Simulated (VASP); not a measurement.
# GaP (F-43m) in VASP: further runs

GaP is run at these levels: PBEsol; tasks: single point, relaxation of cell and atoms.

All numbers are computed with VASP 6.6.1; they aren't measurements. Logs are shortened: lines on timing, memory, paths and dates and some standing lists are left out, and cuts for length are marked.

### Step 1. The cell of the first run

Symmetry: F-43m, No. 216, cubic system. Conventional cell: a = 5.439 Å, b = 5.439 Å, c = 5.439 Å, α = 90.00°, β = 90.00°, γ = 90.00°. Within 3.1 Å of Ga (site symmetry -43m) lie 4 P at 2.36 Å. P (site symmetry -43m) has 4 Ga at 2.36 Å within 3.1 Å.

### Step 2. Single point, PBEsol

INCAR reads:

```
ALGO     = Normal         # electronic algorithm
EDIFF    = 1E-6           # SCF threshold, eV
ENCUT    = 520            # plane-wave cutoff, eV
GGA      = PS             # functional
ISIF     = 2              # what is computed and relaxed
ISMEAR   = 0              # smearing method
LASPH    = T              # aspherical terms in the spheres
LCHARG   = F              # write CHGCAR
LREAL    = F              # projectors in reciprocal space
LWAVE    = F              # write WAVECAR
NBANDS   = 16             # bands
NELM     = 100            # most SCF steps
PREC     = Accurate       # precision mode
SIGMA    = 0.02           # smearing width, eV
```

KPOINTS reads:

```
k-points
0
Gamma
  8 8 8
```

POSCAR reads:

```
GaP
1.0
    0.0000000000      2.7193494096      2.7193494096
    2.7193494096      0.0000000000      2.7193494096
    2.7193494096      2.7193494096      0.0000000000
Ga P
1 1
Direct
    0.0000000000      0.0000000000      0.0000000000
    0.2500000000      0.2500000000      0.2500000000
```

Potentials or basis: VASP PAW PBE potentials, release 64 (Ga_d, P).

On the command line:

```
cat potpaw_PBE.64/Ga_d/POTCAR potpaw_PBE.64/P/POTCAR > POTCAR
mpirun -np 1 vasp_std > vasp.out
```

OUTCAR:

```text
EDIFF = 1E-6
   ENCUT = 520
   GGA = PS
   ISIF = 2
   ISMEAR = 0
   LASPH = T
   LREAL = F
   NELM = 100
   PREC = Accurate

 ion  position               nearest neighbor table
   1  0.000  0.000  0.000-   2 2.36   2 2.36   2 2.36   2 2.36
   2  0.250  0.250  0.250-   1 2.36   1 2.36   1 2.36   1 2.36

  LATTYP: Found a face centered cubic cell.
 ALAT       =     5.4386988192

  Lattice vectors:

 A1 = (   0.0000000000,   2.7193494096,   2.7193494096)
 A2 = (   2.7193494096,   0.0000000000,   2.7193494096)
 A3 = (   2.7193494096,   2.7193494096,   0.0000000000)

Analysis of symmetry for initial positions (statically):
=====================================================================
 Subroutine PRICEL returns:
 Original cell was already a primitive cell.

 Routine SETGRP: Setting up the symmetry group for a
 face centered cubic supercell.

 Subroutine GETGRP returns: Found 24 space group operations
 (whereof 24 operations were pure point group operations)
 out of a pool of 48 trial point group operations.

The static configuration has the point symmetry T_d .

Analysis of symmetry for dynamics (positions and initial velocities):
=====================================================================
 Subroutine PRICEL returns:
 Original cell was already a primitive cell.

 Routine SETGRP: Setting up the symmetry group for a
 face centered cubic supercell.

 Subroutine GETGRP returns: Found 24 space group operations
 (whereof 24 operations were pure point group operations)
 out of a pool of 48 trial point group operations.

The dynamic configuration has the point symmetry T_d .

 Subroutine INISYM returns: Found 24 space group operations
 (whereof 24 operations are pure point group operations),
 and found     1 'primitive' translations

----------------------------------------------------------------------------------------

                                     Primitive cell

  volume of cell :      40.2184

  direct lattice vectors                    reciprocal lattice vectors
     0.000000000  2.719349410  2.719349410    -0.183867508  0.183867508  0.183867508
     2.719349410  0.000000000  2.719349410     0.183867508 -0.183867508  0.183867508
     2.719349410  2.719349410  0.000000000     0.183867508  0.183867508 -0.183867508

  length of vectors
     3.845740816  3.845740816  3.845740816     0.318467866  0.318467866  0.318467866

  position of ions in fractional coordinates (direct lattice)
     0.000000000  0.000000000  0.000000000
[... 66 lines left out ...]
   NGX,Y,Z   is equivalent  to a cutoff of  12.97, 12.97, 12.97 a.u.
   NGXF,Y,Z  is equivalent  to a cutoff of  25.94, 25.94, 25.94 a.u.
 SYSTEM =  unknown system
   PREC   = accura    normal or accurate (medium, high low for compatibility)
   ISTART =      0    job   : 0-new  1-cont  2-samecut
   ICHARG =      2    charge: 1-file 2-atom 10-const
   ISPIN  =      1    spin polarized calculation?
   LNONCOLLINEAR =      F non collinear calculations
   LSORBIT =      F    spin-orbit coupling
   LASPH  =      T    aspherical Exc in radial PAW
   ENCUT  =  520.0 eV  38.22 Ry    6.18 a.u.   7.15  7.15  7.15*2*pi/ulx,y,z
   NELM   =    100;   NELMIN=  2; NELMDL= -5     # of ELM steps
   EDIFF  = 0.1E-05   stopping-criterion for ELM
   LREAL  =      F    real-space projection
[... 7 lines left out ...]
   TEBEG  =    0.0;   TEEND  =   0.0 temperature during run
   PSTRESS=    0.0 pullay stress
   NELECT =      18.0000    total number of electrons
   NUPDOWN=      -1.0000    fix difference up-down
   EMIN   =  10.00;   EMAX   =-10.00  energy-range for DOS
   EFERMI =   0.00;   METHOD = LEGACY
   ISMEAR =     0;   SIGMA  =   0.02  broadening in eV -4-tet -1-fermi 0-gaus
   EFERMI_NEDOS =   21; number of points for ismear=-14 and -15
   IALGO  =     38    algorithm
   IMIX   =      4    mixing-type and parameters
     AMIX     =   0.40;   BMIX     =  1.00
     AMIX_MAG =   1.60;   BMIX_MAG =  1.00
  volume/ion in A,a.u.               =      20.11       135.70
  Fermi-wavevector in a.u.,A,eV,Ry     =   1.252249  2.366407 21.335667  1.568127
  Thomas-Fermi vector in A             =   2.386158
   LORBIT       =      0    0 simple, 1 ext, 2 COOP (PROOUT), +10 PAW based schemes
   GGA     = PS    functional components
   LHFCALC =     F    Hartree Fock is set to
   AEXX    =    0.0000 exact exchange contribution
   IVDW    =     0    specifies the selected vdW correction
   LEPSILON=     F    determine dielectric tensor
   LRPA    =     F    only Hartree local field effects (RPA)
 non-spin polarized calculation
 Gauss-broadening in eV      SIGMA  =   0.02
  energy-cutoff  :      520.00
  volume of cell :       40.22
 maximum number of plane-waves:      1106
 NGX is ok and might be reduce to    30
   NGX = 15   NGY = 15   NGZ = 15

 number of electron      17.9999987 magnetization

 Free energy of the ion-electron system (eV)
  ---------------------------------------------------
  ext. energy  EPLUGINS =         0.00000000
  ---------------------------------------------------
  free energy    TOTEN  =        -9.92109089 eV

  energy without entropy =       -9.92109089  energy(sigma->0) =       -9.92109089

 E-fermi :   4.7576     XC(G=0): -10.0507

 val. band max:        4.6351586701   @ k =   0.0000   0.0000   0.0000
 cond. band min:       6.1383397343   @ k =   0.5000   0.5000   0.0000
 fundamental gap:      1.5031810642
 Fermi energy:         4.7576237261

 k-point     1 :       0.0000    0.0000    0.0000
  band No.  band energies     occupation
      1      -9.9171      2.00000
      2      -9.9171      2.00000
      3      -9.9171      2.00000
      4      -9.8143      2.00000
      5      -9.8143      2.00000
      6      -7.9382      2.00000
[... 433 lines left out ...]
      3      -9.8727      2.00000
      4      -9.8199      2.00000
      5      -9.8069      2.00000
      6      -5.4120      2.00000
[... 8 lines left out ...]
     15      16.5578      0.00000
     16      17.1114      0.00000

 [... further k-points ...]
[... 5 lines left out ...]
  --------------------------------------------------------------------------------------
  -------------------------------------------------------------------------------------
  Total       -0.0256712     -0.0256712     -0.0256712      0.0000000     -0.0000000      0.0000000
  in kB       -1.0226624     -1.0226624     -1.0226624      0.0000000     -0.0000000      0.0000000
  external PRESSURE =      -1.0226624 kB  Pullay stress =       0.0000000 kB

 VOLUME and BASIS-vectors are now :
 -----------------------------------------------------------------------------
  energy-cutoff  :      520.00
  volume of cell :       40.22
      direct lattice vectors                 reciprocal lattice vectors
     0.000000000  2.719349410  2.719349410    -0.183867508  0.183867508  0.183867508
     2.719349410  0.000000000  2.719349410     0.183867508 -0.183867508  0.183867508
     2.719349410  2.719349410  0.000000000     0.183867508  0.183867508 -0.183867508

 POSITION                                       TOTAL-FORCE (eV/Angst)
 -----------------------------------------------------------------------------------
      0.00000      0.00000      0.00000        -0.000000     -0.000000     -0.000000
      1.35967      1.35967      1.35967         0.000000      0.000000      0.000000
 -----------------------------------------------------------------------------------
    total drift:                                0.000000      0.000000      0.000000

  FREE ENERGIE OF THE ION-ELECTRON SYSTEM (eV)
  ---------------------------------------------------
  free  energy   TOTEN  =        -9.9210908871 eV

  energy  without entropy=       -9.9210908871  energy(sigma->0) =       -9.92109089
```

stdout:

```text
POSCAR found type information on POSCAR GaP
 POSCAR found :  2 types and       2 ions
 scaLAPACK will be used
 -----------------------------------------------------------------------------
|                                                                             |
|                                                                             |
|     You enforced a specific xc type in the INCAR file but a different       |
|     I HOPE YOU KNOW WHAT YOU ARE DOING!                                     |
|                                                                             |
 -----------------------------------------------------------------------------

 LDA part: xc-table for (Slater+PW92), standard interpolation
 POSCAR, INCAR and KPOINTS ok, starting setup
 FFT: planning ... GRIDC
 FFT: planning ... GRID_SOFT
 FFT: planning ... GRID
 WAVECAR not read
 entering main loop
```

It took 12 s on 1 thread of Intel Xeon 6975P-C (Granite Rapids), shared host; peak memory 0.17 GiB.

Results:

```
Free energy            : -9.9211 eV
Pressure               : -0.1 GPa
Band gap on the k mesh : 1.50 eV, indirect (least direct gap 1.80 eV)
```

Caveat: the PAW data sets were made with another functional, which shifts forces and pressure a little. A k mesh can miss the band edges.

### Step 3. Relaxation of cell and atoms, PBEsol

This run uses another cell than the first one, of 21.51 Å³/atom, 1.069 times its volume.

INCAR reads:

```
  PREC = Accurate
  ENCUT = 600
  EDIFF = 1E-6
  ISMEAR = 0
  SIGMA = 0.02
  LREAL = False
  LASPH = True
  NELM = 80
  ALGO = Normal
  ISIF = 3
  LWAVE = False
  LCHARG = False
  GGA = PS
  IBRION = 2
  NSW = 80
  EDIFFG = -0.01
```

KPOINTS reads:

```
Automatic mesh
0
Gamma
  8 8 8
```

POSCAR reads:

```
GaP
1.0
    0.0000000000      2.7808916448      2.7808916448
    2.7808916448      0.0000000000      2.7808916448
    2.7808916448      2.7808916448      0.0000000000
Ga P
1 1
Direct
    0.0000000000      0.0000000000      0.0000000000
    0.2500000000      0.2500000000      0.2500000000
```

Potentials or basis: VASP PAW PBE potentials, release 64 (Ga_d, P).

On the command line:

```
cat potpaw_PBE.64/Ga_d/POTCAR potpaw_PBE.64/P/POTCAR > POTCAR
mpirun -np 1 vasp_std > vasp.out
```

It took 34 s on 1 thread of Intel Xeon 6975P-C (Granite Rapids), shared host; peak memory 0.19 GiB.

The run converged. Its results:

- Free energy: -9.9216 eV
- Relaxed volume: 20.09 Å³/atom
- Relaxed cell: a = 3.844 Å, b = 3.844 Å, c = 3.844 Å, α = 60.00°, β = 60.00°, γ = 60.00°
- Space group after relaxing (to 0.05 Å): F-43m (No. 216)
- Energy gained by relaxing: 23.4 meV/atom
- Ionic steps: 6
- Pressure after relaxing: 0.1 GPa
- Band gap on the k mesh: 1.50 eV, indirect (least direct gap 1.81 eV)

Step by step:
| step | energy change (eV) | largest force (eV/Å) | pressure (GPa) | volume (Å³) |
| --- | --- | --- | --- | --- |
| 1 | 0.0000 | 0.0000 | -4.97 | 43.01 |
| 2 | -0.0369 | 0.0000 | 2.72 | 38.99 |
| 3 | -0.0467 | 0.0000 | -0.09 | 40.18 |
| 4 | -0.0467 | 0.0000 | 0.16 | 40.12 |
| 5 | -0.0467 | 0.0000 | -0.13 | 40.23 |
| 6 | -0.0467 | 0.0000 | 0.06 | 40.17 |

Final structure:
```xyz
2
Lattice="0.0000 2.7184 2.7184 2.7184 0.0000 2.7184 2.7184 2.7184 0.0000" Properties=species:S:1:pos:R:3 pbc="T T T"
Ga    2.7184    2.7184    5.4367
P     1.3592    1.3592    1.3592
```

Levels at points of the mesh, in eV from the valence-band top:
```tsv
k point	band 5	band 6	band 7	band 8	band 9	band 10	band 11	band 12	band 13
(0.00, 0.00, 0.00)	-14.45	-12.58	0.00	0.00	0.00	1.81	3.82	3.82	3.82
(0.50, 0.00, 0.00)	-14.44	-10.47	-6.74	-1.14	-1.14	1.61	4.65	4.65	8.10
(0.50, 0.50, 0.00)	-14.43	-9.54	-6.84	-2.74	-2.74	1.50	1.71	10.61	10.61
```

Caveat: the PAW data sets were made with another functional, which shifts forces and pressure a little. A k mesh can miss the band edges.
